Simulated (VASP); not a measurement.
Write the native input for VASP 6.6.1 that does the following.

```yaml
Task: single point
Functional: LDA
Potentials_or_basis: VASP PAW LDA potentials, release 64 (S, Ta_pv)
Cutoff: 400 eV
k_mesh: 12 × 12 × 1
Occupations: gaussian, width 0.04 eV
Spin: no spin polarisation
Dipole_correction: yes
Further_INCAR_settings: ALGO = Normal; EDIFF = 1e-06; NBANDS = 18; NELMDL = -8
```

The structure of TaS2 lies in POSCAR:

```
TaS2
1.0
    3.2296401448      0.0000000000      0.0000000000
   -1.6148200724      2.7969504105      0.0000000000
    0.0000000000      0.0000000000     24.3200000000
S Ta
2 1
Direct
    0.6666666667      0.3333333333      0.3132686921
    0.6666666667      0.3333333333      0.4421037084
    0.3333333333      0.6666666667      0.3779307606
```

The input as run:

INCAR

```
  ALGO = Normal
  DIPOL = 0.5 0.5 0.378
  EDIFF = 1E-6
  ENCUT = 400
  GGA_COMPAT = F
  IDIPOL = 3
  ISIF = 2
  ISMEAR = 0
  LASPH = T
  LCHARG = T
  LDIPOL = T
  LELF = T
  LREAL = F
  LVACPOTAV = T
  LVHAR = T
  LWAVE = F
  NBANDS = 18
  NELM = 120
  NELMDL = -8
  PREC = Accurate
  SIGMA = 0.04
```

KPOINTS

```
k-points
0
Gamma
  12 12 1
```

Potentials or basis: VASP PAW LDA potentials, release 64 (S, Ta_pv).

The run is started by

```console
$ cat potpaw_LDA.64/S/POTCAR potpaw_LDA.64/Ta_pv/POTCAR > POTCAR
$ mpirun -np 1 vasp_std > vasp.out
```

Results of the run:

```yaml
Largest_force: 0.151 eV/Å
Band_gap_on_the_k_mesh: zero (an odd number of electrons rules out a gap without spin polarisation)
Work_function_of_the_upper_face: 6.13 eV
Work_function_of_the_lower_face: 6.16 eV
```

Caveat: spin-orbit coupling is left out, which moves the levels of the heavy elements; an odd number of electrons without spin polarisation forces a metal; a magnetic or distorted state may lie lower.

It took 82 s on 1 thread of Intel Xeon 8481C (shared host), peak memory 0.24 GiB.
